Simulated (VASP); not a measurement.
# InGa14As16 (a cell with a defect) in VASP: single point with PBE

Aim: the single point of InGa14As16 (a cell with a defect) with PBE.

All numbers are computed with VASP 6.6.1; they aren't measurements. Logs are shortened: lines on timing, memory, paths and dates and some standing lists are left out, and cuts for length are marked.

## 1. The cell of the first run

The cell holds a defect, 31 atoms: a = 9.812 Å, b = 9.812 Å, c = 9.812 Å, α = 109.47°, β = 109.47°, γ = 109.47°.

## 2. Single point, PBE

The input, INCAR:

```
SYSTEM = InGa14As16
PREC = Accurate
ENCUT = 400
EDIFF = 1E-6
ISMEAR = -1
SIGMA = 0.01
LREAL = Auto
LASPH = .True.
NELM = 120
ALGO = Normal
ISIF = 2
LWAVE = .False.
LCHARG = .True.
GGA = PE
LELF = .True.
LVHAR = .True.
NBANDS = 158
NELECT = 278.0
GGA_COMPAT = .False.
```

The input, KPOINTS:

```
Automatic mesh
0
Gamma
  1 1 1
  0 0 0
```

The input, POSCAR:

```
InGa14As16
1.0
   -5.6649742000      5.6649742000     -5.6649742000
    5.6649742000      5.6649742000      5.6649742000
    5.6649742000     -5.6649742000     -5.6649742000
In Ga As
1 14 16
Direct
    0.0717739368      0.0719493127      0.2431747174
    0.0031321414      0.2345696473      0.7396232272
    0.0142924746      0.4901903172      0.5119959770
   -0.0095350831      0.7113109182      0.2443357994
    0.2342901226      0.0036684192      0.7395871282
    0.2689930168      0.5303684349      0.2442847842
    0.2225412606      0.7475170849     -0.0237564189
    0.4898754879      0.0151018340      0.5120636737
    0.5300222727      0.2686795114      0.2442918451
    0.4983504603      0.4988193944     -0.0221154582
    0.5074171388      0.7387726497      0.7483790482
    0.7118069487     -0.0093882157      0.2443329751
    0.7467110795      0.2228592674     -0.0237605672
    0.7385820045      0.5080581832      0.7484786956
    0.7645236054      0.7649571467      0.5098459230
    0.0059100887      0.0061761976      0.7926474758
   -0.0117684561      0.2220044533      0.4780075609
    0.0009021224      0.4645334484      0.2441978465
   -0.0120308580      0.7537659218      0.0101440886
    0.2214470809     -0.0115458602      0.4777391572
    0.3027392428      0.3028017321      0.2453859366
    0.2483387303      0.5067300218     -0.0224980725
    0.2610878616      0.7616309179      0.7437708189
    0.4649665483      0.0010012402      0.2442396825
    0.5061731790      0.2488053697     -0.0224553538
    0.4571059653      0.4573406530      0.6951799533
    0.5150716309      0.7732776612      0.5107175069
    0.7531512677     -0.0118260909      0.0098026925
    0.7613342705      0.2617789504      0.7441324269
    0.7726888677      0.5154742805      0.5106914697
    0.7460185785      0.7459718881      0.2439247649
```

Potentials or basis: VASP PAW PBE potentials, release 64 (In_d, Ga_d, As).

Launch:

```
$ cat potpaw_PBE.64/In_d/POTCAR potpaw_PBE.64/Ga_d/POTCAR potpaw_PBE.64/As/POTCAR > POTCAR
$ mpirun -np 1 vasp_gam > vasp.out
```

OUTCAR:

```text
SYSTEM = InGa14As16
   PREC = Accurate
   ENCUT = 400
   EDIFF = 1E-6
   ISMEAR = -1
   LREAL = Auto
   LASPH = .True.
   NELM = 120
   ISIF = 2
   GGA = PE
   NELECT = 278.0

 ion  position               nearest neighbor table
   1  0.072  0.072  0.243-  21 2.60  19 2.82  20 2.82  17 2.82  28 2.82  12 3.36   4 3.36
   2  0.003  0.235  0.740-  16 2.47  17 2.48  22 2.49  29 2.49
   3  0.014  0.490  0.512-  17 2.45  30 2.46  23 2.47  18 2.51
   4  0.990  0.711  0.244-  18 2.46  20 2.46  19 2.46  31 2.53   1 3.36
   5  0.234  0.004  0.740-  16 2.47  20 2.48  25 2.49  23 2.49
   6  0.269  0.530  0.244-  21 2.37  27 2.48  22 2.48  18 2.49
   7  0.223  0.748  0.976-  19 2.45  22 2.46  23 2.47  24 2.51
   8  0.490  0.015  0.512-  20 2.45  27 2.46  29 2.47  24 2.51
   9  0.530  0.269  0.244-  21 2.37  30 2.48  25 2.48  24 2.49
  10  0.498  0.499  0.978-  25 2.48  22 2.48  31 2.49  26 2.53
  11  0.507  0.739  0.748-  26 2.47  28 2.48  27 2.49  23 2.49
  12  0.712  0.991  0.244-  24 2.46  17 2.46  28 2.46  31 2.53   1 3.36
  13  0.747  0.223  0.976-  28 2.45  25 2.46  29 2.47  18 2.51
  14  0.739  0.508  0.748-  26 2.47  19 2.48  30 2.49  29 2.49
  15  0.765  0.765  0.510-  30 2.48  27 2.48  31 2.49  16 2.53
  16  0.006  0.006  0.793-   5 2.47   2 2.47  15 2.53
  17  0.988  0.222  0.478-   3 2.45  12 2.46   2 2.48   1 2.82
  18  0.001  0.465  0.244-   4 2.46   6 2.49  13 2.51   3 2.51
  19  0.988  0.754  0.010-   7 2.45   4 2.46  14 2.48   1 2.82
  20  0.221  0.988  0.478-   8 2.45   4 2.46   5 2.48   1 2.82
  21  0.303  0.303  0.245-   9 2.37   6 2.37   1 2.60
  22  0.248  0.507  0.978-   7 2.46  10 2.48   6 2.48   2 2.49
  23  0.261  0.762  0.744-   7 2.47   3 2.47   5 2.49  11 2.49
  24  0.465  0.001  0.244-  12 2.46   9 2.49   7 2.51   8 2.51
  25  0.506  0.249  0.978-  13 2.46  10 2.48   9 2.48   5 2.49
  26  0.457  0.457  0.695-  14 2.47  11 2.47  10 2.53
  27  0.515  0.773  0.511-   8 2.46  15 2.48   6 2.48  11 2.49
  28  0.753  0.988  0.010-  13 2.45  12 2.46  11 2.48   1 2.82
  29  0.761  0.262  0.744-  13 2.47   8 2.47   2 2.49  14 2.49
  30  0.773  0.515  0.511-   3 2.46  15 2.48   9 2.48  14 2.49
  31  0.746  0.746  0.244-  15 2.49  10 2.49  12 2.53   4 2.53

  LATTYP: Found a body centered cubic cell.
 ALAT       =    11.3299484000

  Lattice vectors:

 A1 = (  -5.6649742000,   5.6649742000,  -5.6649742000)
 A2 = (   5.6649742000,   5.6649742000,   5.6649742000)
 A3 = (   5.6649742000,  -5.6649742000,  -5.6649742000)

Analysis of symmetry for initial positions (statically):
=====================================================================
 Subroutine PRICEL returns:
 Original cell was already a primitive cell.

 Routine SETGRP: Setting up the symmetry group for a
 body centered cubic supercell.

 Subroutine GETGRP returns: Found  1 space group operations
 (whereof  1 operations were pure point group operations)
 out of a pool of 48 trial point group operations.

The static configuration has the point symmetry C_1 .

Analysis of symmetry for dynamics (positions and initial velocities):
=====================================================================
 Subroutine PRICEL returns:
 Original cell was already a primitive cell.

 Routine SETGRP: Setting up the symmetry group for a
 body centered cubic supercell.

 Subroutine GETGRP returns: Found  1 space group operations
 (whereof  1 operations were pure point group operations)
 out of a pool of 48 trial point group operations.

The dynamic configuration has the point symmetry C_1 .

 Subroutine INISYM returns: Found  1 space group operations
 (whereof  1 operations are pure point group operations),
 and found     1 'primitive' translations

----------------------------------------------------------------------------------------

                                     Primitive cell

  volume of cell :     727.1999

  direct lattice vectors                    reciprocal lattice vectors
    -5.664974200  5.664974200 -5.664974200     0.000000000  0.088261655 -0.088261655
     5.664974200  5.664974200  5.664974200     0.088261655  0.088261655  0.000000000
     5.664974200 -5.664974200 -5.664974200     0.088261655  0.000000000 -0.088261655

  length of vectors
     9.812023138  9.812023138  9.812023138     0.124820830  0.124820830  0.124820830

  position of ions in fractional coordinates (direct lattice)
     0.071773937  0.071949313  0.243174717
     0.003132141  0.234569647  0.739623227
     0.014292475  0.490190317  0.511995977
     0.990464917  0.711310918  0.244335799
     0.234290123  0.003668419  0.739587128
     0.268993017  0.530368435  0.244284784
[... 23 lines left out ...]
     0.772688868  0.515474281  0.510691470
     0.746018578  0.745971888  0.243924765

  ion indices of the primitive-cell ions
   primitive index   ion index
                 1           1
                 2           2
                 3           3
                 4           4
                 5           5
                 6           6
[... 23 lines left out ...]
                30          30
                31          31

----------------------------------------------------------------------------------------

 KPOINTS: Automatic mesh

Automatic generation of k-mesh.
 Grid dimensions read from file:
 generate k-points for:    1    1    1

 Generating k-lattice:

  Cartesian coordinates                     Fractional coordinates (reciprocal lattice)
     0.000000000  0.088261655 -0.088261655     1.000000000  0.000000000  0.000000000
     0.088261655  0.088261655  0.000000000     0.000000000  1.000000000  0.000000000
     0.088261655  0.000000000 -0.088261655     0.000000000  0.000000000  1.000000000

  Length of vectors
     0.124820830  0.124820830  0.124820830

  Shift w.r.t. Gamma in fractional coordinates (k-lattice)
     0.000000000  0.000000000  0.000000000

 Subroutine IBZKPT returns following result:
 ===========================================

 Found      1 irreducible k-points:

 Following reciprocal coordinates:
            Coordinates               Weight
  0.000000  0.000000  0.000000      1.000000
   k-points           NKPTS =      1   k-points in BZ     NKDIM =      1   number of bands    NBANDS=    158
   number of dos      NEDOS =    301   number of ions     NIONS =     31
   total plane-waves  NPLWV = 262144
   dimension x,y,z NGX =    64 NGY =   64 NGZ =   64
   dimension x,y,z NGXF=   128 NGYF=  128 NGZF=  128
   ions per type =               1  14  16
   NGX,Y,Z   is equivalent  to a cutoff of  10.84, 10.84, 10.84 a.u.
   NGXF,Y,Z  is equivalent  to a cutoff of  21.69, 21.69, 21.69 a.u.
 SYSTEM =  InGa14As16
   PREC   = accura    normal or accurate (medium, high low for compatibility)
   ISTART =      0    job   : 0-new  1-cont  2-samecut
   ICHARG =      2    charge: 1-file 2-atom 10-const
   ISPIN  =      1    spin polarized calculation?
   LNONCOLLINEAR =      F non collinear calculations
   LSORBIT =      F    spin-orbit coupling
   LASPH  =      T    aspherical Exc in radial PAW
   ENCUT  =  400.0 eV  29.40 Ry    5.42 a.u.  16.00 16.00 16.00*2*pi/ulx,y,z
   NELM   =    120;   NELMIN=  2; NELMDL= -5     # of ELM steps
   EDIFF  = 0.1E-05   stopping-criterion for ELM
   LREAL  =      T    real-space projection
   EDIFFG = 0.1E-04   stopping-criterion for IOM
   NSW    =      0    number of steps for IOM
   IBRION =     -1    ionic relax: 0-MD 1-quasi-New 2-CG
   NFREE  =      0    steps in history (QN), initial steepest desc. (CG)
   ISIF   =      2    stress and relaxation
   ISYM   =      2    0-nonsym 1-usesym 2-fastsym
   POTIM  = 0.5000    time-step for ionic-motion
   TEBEG  =    0.0;   TEEND  =   0.0 temperature during run
   PSTRESS=    0.0 pullay stress
   NELECT =     278.0000    total number of electrons
   NUPDOWN=      -1.0000    fix difference up-down
   EMIN   =  10.00;   EMAX   =-10.00  energy-range for DOS
   EFERMI =   0.00;   METHOD = LEGACY
   ISMEAR =    -1;   SIGMA  =   0.01  broadening in eV -4-tet -1-fermi 0-gaus
   EFERMI_NEDOS =   21; number of points for ismear=-14 and -15
   IALGO  =     38    algorithm
   IMIX   =      4    mixing-type and parameters
     AMIX     =   0.40;   BMIX     =  1.00
     AMIX_MAG =   1.60;   BMIX_MAG =  1.00
  volume/ion in A,a.u.               =      23.46       158.30
  Fermi-wavevector in a.u.,A,eV,Ry     =   1.188152  2.245281 19.207400  1.411704
  Thomas-Fermi vector in A             =   2.324287
   LORBIT       =      0    0 simple, 1 ext, 2 COOP (PROOUT), +10 PAW based schemes
   GGA     = PE    functional components
   LHFCALC =     F    Hartree Fock is set to
   AEXX    =    0.0000 exact exchange contribution
   IVDW    =     0    specifies the selected vdW correction
   LEPSILON=     F    determine dielectric tensor
   LRPA    =     F    only Hartree local field effects (RPA)
 non-spin polarized calculation
  energy-cutoff  :      400.00
  volume of cell :      727.20
 maximum number of plane-waves:      6558
 NGX is ok and might be reduce to    64
   NGX = 31   NGY = 31   NGZ = 31

 number of electron     278.0000020 magnetization

 Free energy of the ion-electron system (eV)
  ---------------------------------------------------
  ext. energy  EPLUGINS =         0.00000000
  ---------------------------------------------------
  free energy    TOTEN  =      -109.18431884 eV

  energy without entropy =     -109.15676066  energy(sigma->0) =     -109.17053975

 E-fermi :   4.2468     XC(G=0):  -9.5695

 val. band max:        4.2450055030   @ k =   0.0000   0.0000   0.0000
 cond. band min:       4.2486760525   @ k =   0.0000   0.0000   0.0000
 fundamental gap:      0.0036705495
 Fermi energy:         4.2468407778

 k-point     1 :       0.0000    0.0000    0.0000
  band No.  band energies     occupation
      1     -11.1893      2.00000
      2     -11.1551      2.00000
      3     -11.1545      2.00000
      4     -11.1531      2.00000
      5     -11.1397      2.00000
      6     -11.1285      2.00000
[... 143 lines left out ...]
    150       6.4353      0.00000
    151       6.4672      0.00000
 [bands above 151 left out]

------------------------ aborting loop because EDIFF is reached ----------------------------------------

  FORCE on cell =-STRESS in cart. coord.  units (eV):
  Direction    XX          YY          ZZ          XY          YZ          ZX
  --------------------------------------------------------------------------------------
  -------------------------------------------------------------------------------------
  Total       37.0256069     42.9525618     37.0172084     -0.0191353     -0.0273846      4.9681367
  in kB       81.5753542     94.6337072     81.5568505     -0.0421591     -0.0603341     10.9458708
  external PRESSURE =      85.9219706 kB  Pullay stress =       0.0000000 kB

 VOLUME and BASIS-vectors are now :
 -----------------------------------------------------------------------------
  energy-cutoff  :      400.00
  volume of cell :      727.20
      direct lattice vectors                 reciprocal lattice vectors
    -5.664974200  5.664974200 -5.664974200     0.000000000  0.088261655 -0.088261655
     5.664974200  5.664974200  5.664974200     0.088261655  0.088261655  0.000000000
     5.664974200 -5.664974200 -5.664974200     0.088261655  0.000000000 -0.088261655

 POSITION                                       TOTAL-FORCE (eV/Angst)
 -----------------------------------------------------------------------------------
      1.37857     -0.56339     -1.37659        -0.003458      0.010682      0.022418
      5.50103     -2.84337     -2.87886        -0.001155     -0.001527     -0.008101
      5.59639     -0.04256     -0.20450         0.003136      0.007277      0.003841
     -0.19724      8.25636     -2.96556         0.002637      0.022233      0.009521
      2.88328     -2.84171     -5.49621         0.003090     -0.001771      0.006371
      2.86455      3.14450      0.09682        -0.006497     -0.005350      0.015573
[... 23 lines left out ...]
      1.43594      4.40436     -4.35017        -0.017877      0.009248      0.007553
      1.38156      7.07026     -1.38209         0.004335     -0.001625      0.000404
 -----------------------------------------------------------------------------------
    total drift:                               -0.007648     -0.004159     -0.001738

  FREE ENERGIE OF THE ION-ELECTRON SYSTEM (eV)
  ---------------------------------------------------
  free  energy   TOTEN  =      -109.1843188444 eV

  energy  without entropy=     -109.1567606624  energy(sigma->0) =     -109.17053975
```

Wall time 3.4 min (1 thread of AMD EPYC 7R43 (Zen 3), shared host); peak memory 0.53 GiB.

Results:

```yaml
Free_energy: -109.1843 eV
Largest_force: 0.045 eV/Å
```

Forces in eV/Å, atoms in the order of the input:
```
In  -0.003  0.011  0.022
Ga  -0.001 -0.002 -0.008
Ga   0.003  0.007  0.004
Ga   0.003  0.022  0.010
Ga   0.003 -0.002  0.006
Ga  -0.006 -0.005  0.016
Ga  -0.011 -0.007 -0.013
Ga  -0.010  0.004 -0.010
Ga  -0.013  0.012  0.009
Ga   0.000  0.014  0.000
Ga  -0.003 -0.001 -0.004
Ga  -0.003  0.006  0.003
Ga   0.006 -0.003  0.005
Ga   0.010  0.000 -0.003
Ga   0.009  0.007 -0.007
As   0.006 -0.027 -0.003
As  -0.006  0.001 -0.027
As  -0.022 -0.010  0.001
As   0.021  0.007  0.021
As   0.023 -0.011  0.002
As   0.033 -0.018 -0.025
As   0.003 -0.002  0.010
As  -0.004  0.006 -0.005
As  -0.007 -0.009  0.013
As   0.000 -0.008 -0.010
As   0.011 -0.033  0.000
As  -0.003  0.012  0.013
As  -0.020  0.016 -0.030
As  -0.004  0.008  0.004
As  -0.018  0.009  0.008
As   0.004 -0.002  0.000
```

Caveat: the k points lie up to 0.78 Å⁻¹ apart; the cell carries a net charge on a neutralising background, which shifts energy and pressure; the cell is charged against a uniform background, so pressure and absolute levels hang on convention; spin-orbit coupling is left out, which moves the levels of the heavy elements.
